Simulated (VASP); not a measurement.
Runs of VASP 6.6.1 on Ca2AsI. The structure is that of space group R-3m (No. 166), or close to it. The cells are those of the table. 

```tsv
cell	gap on the mesh (eV)	pressure (GPa)	largest force (eV/Å)
a = 7.772 Å, angles 33.9°, 4 atoms	1.99	-1.7	0.09
a = 8.087 Å, angles 32.5°, 4 atoms	1.96	-2.8	0.30
a = 7.969 Å, angles 32.5°, 4 atoms	1.92	(a)	0.16
a = 7.982 Å, angles 33.0°, 4 atoms	1.98	-2.5	0.23
a = 8.075 Å, angles 32.1°, 4 atoms	1.91	(b)	0.23
a = 7.877 Å, angles 33.4°, 4 atoms	1.99	(c)	0.16
```

Alike in all rows: task single point; level r2SCAN; potentials or basis VASP PAW PBE potentials, release 64 (Ca_sv, As, I); no spin polarisation; k mesh 6 × 6 × 6; cutoff (eV) 520; smearing gaussian 0.05 eV.

Problem. Estimate the missing entries.

Solution. (a) -1.6; (b) -2.0; (c) -2.1.

Caveats: the PAW data sets were made with another functional, which shifts forces and pressure a little; spin-orbit coupling is left out, which moves the levels of the heavy elements.

A k mesh can miss the band edges, and the runs leave out spin-orbit coupling on As, I.

Time and hardware: 6 timed runs behind this (r2SCAN single point; inputs of 4 atoms) took 6.6 to 12 min of wall time each (median 7.5 min), on one MPI rank of Intel Xeon 6975P-C (Granite Rapids). Launch command: `mpirun -np 1 vasp_std > vasp.out`. The hosts were shared with other jobs.
